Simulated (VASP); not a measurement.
The system is Si3N4.

```
CELL_PARAMETERS angstrom
7.76500 0.00000 0.00000
-3.88250 6.72469 0.00000
0.00000 0.00000 5.62750
ATOMIC_POSITIONS crystal
Si 0.51060 0.08150 0.19040
Si 0.91850 0.42910 0.19040
Si 0.57090 0.48940 0.19040
Si 0.08150 0.51060 0.69040
Si 0.42910 0.91850 0.69040
Si 0.48940 0.57090 0.69040
Si 0.16580 0.25200 0.98320
Si 0.74800 0.91380 0.98320
Si 0.08620 0.83420 0.98320
Si 0.25200 0.16580 0.48320
Si 0.91380 0.74800 0.48320
Si 0.83420 0.08620 0.48320
N 0.00000 0.00000 0.97100
N 0.00000 0.00000 0.47100
N 0.33333 0.66667 0.63400
N 0.66667 0.33333 0.13400
N 0.34880 0.96170 0.97800
N 0.03830 0.38710 0.97800
N 0.61290 0.65120 0.97800
N 0.96170 0.34880 0.47800
N 0.38710 0.03830 0.47800
N 0.65120 0.61290 0.47800
N 0.30920 0.35460 0.23000
N 0.64540 0.95460 0.23000
N 0.04540 0.69080 0.23000
N 0.35460 0.30920 0.73000
N 0.95460 0.64540 0.73000
N 0.69080 0.04540 0.73000
```

- Program: VASP 6.6.1
- Task: relaxation of cell and atoms
- Functional: PBEsol
- Potentials or basis: VASP PAW PBE potentials, release 64 (Si, N)
- Cutoff: 600 eV
- k mesh: 3 × 3 × 4
- Occupations: gaussian, width 0.1 eV
- Spin: no spin polarisation

At the start: pressure -1.8 GPa; volume 10.49 Å³/atom.

Problem. Where does the relaxation end?

Solution. Over 23 steps the energy falls by 198.8 meV/atom and the volume is 10.53 Å³/atom (+0.3 %); space group P31c (No. 159, to 0.1 Å) before and after.

The path:
```
step  energy change (eV)  largest force (eV/Å)  pressure (GPa)  volume (Å³)
   1              0.0000                4.3993           -1.81       293.85
   2             -0.6040                4.6021            9.42       288.84
   3             -3.7268                2.0689           -0.36       291.21
   4             -4.4404                2.4592            2.81       289.44
   5             -4.6451                1.4595            1.37       289.99
   6             -5.1349                1.1153            0.18       292.43
   7             -5.1715                0.7719            0.29       291.92
   8             -5.3800                0.6881            0.16       293.39
   9             -5.3809                0.6217            0.15       293.30
  10             -5.4994                0.5218           -0.17       294.48
  11             -5.5001                0.4941           -0.15       294.40
  12             -5.5385                0.2765           -0.05       294.52
  13             -5.5406                0.1857           -0.08       294.50
  14             -5.5539                0.1419            0.15       294.36
  15             -5.5539                0.1415            0.15       294.36
  16             -5.5601                0.1049           -0.01       294.62
  17             -5.5601                0.0996            0.00       294.61
  18             -5.5638                0.0652           -0.06       294.73
  19             -5.5639                0.0883           -0.07       294.76
  20             -5.5660                0.0506            0.05       294.69
  21             -5.5660                0.0505            0.05       294.69
  22             -5.5670                0.0515            0.01       294.77
  23             -5.5670                0.0405            0.02       294.76
```

Final structure:
```yaml
crystal:
  lattice:
    - [7.77076, 0.00000, 0.00000]
    - [-3.88538, 6.72967, 0.00000]
    - [0.00000, 0.00000, 5.63645]
  atoms:
    - { symbol: Si, position: [0.51129, 0.08241, 0.19304] }
    - { symbol: Si, position: [0.91759, 0.42888, 0.19304] }
    - { symbol: Si, position: [0.57112, 0.48871, 0.19304] }
    - { symbol: Si, position: [0.08241, 0.51129, 0.69304] }
    - { symbol: Si, position: [0.42888, 0.91759, 0.69304] }
    - { symbol: Si, position: [0.48871, 0.57112, 0.69304] }
    - { symbol: Si, position: [0.16776, 0.25342, 0.98529] }
    - { symbol: Si, position: [0.74658, 0.91434, 0.98529] }
    - { symbol: Si, position: [0.08566, 0.83224, 0.98529] }
    - { symbol: Si, position: [0.25342, 0.16776, 0.48529] }
    - { symbol: Si, position: [0.91434, 0.74658, 0.48529] }
    - { symbol: Si, position: [0.83224, 0.08566, 0.48529] }
    - { symbol: N, position: [0.00000, 0.00000, 0.98708] }
    - { symbol: N, position: [0.00000, 0.00000, 0.48708] }
    - { symbol: N, position: [0.33333, 0.66667, 0.63690] }
    - { symbol: N, position: [0.66667, 0.33333, 0.13690] }
    - { symbol: N, position: [0.34404, 0.95497, 0.96546] }
    - { symbol: N, position: [0.04503, 0.38908, 0.96546] }
    - { symbol: N, position: [0.61092, 0.65596, 0.96546] }
    - { symbol: N, position: [0.95497, 0.34404, 0.46546] }
    - { symbol: N, position: [0.38908, 0.04503, 0.46546] }
    - { symbol: N, position: [0.65596, 0.61092, 0.46546] }
    - { symbol: N, position: [0.31927, 0.31536, 0.23148] }
    - { symbol: N, position: [0.68464, 0.00391, 0.23148] }
    - { symbol: N, position: [0.99609, 0.68073, 0.23148] }
    - { symbol: N, position: [0.31536, 0.31927, 0.73148] }
    - { symbol: N, position: [0.00391, 0.68464, 0.73148] }
    - { symbol: N, position: [0.68073, 0.99609, 0.73148] }
```

Caveat: the PAW data sets were made with another functional, which shifts forces and pressure a little; the relaxation stopped at a loose force limit of 0.05 eV/Å, so its end isn't a converged minimum.

Timing: the PBEsol cell relaxation behind this (28 atoms in its input) needed 91 min of wall time on one MPI rank of Intel Xeon Platinum 8488C (Sapphire Rapids). Launch command: `mpirun -np 1 vasp_std > vasp.out`. The host was shared, so the time is rough.
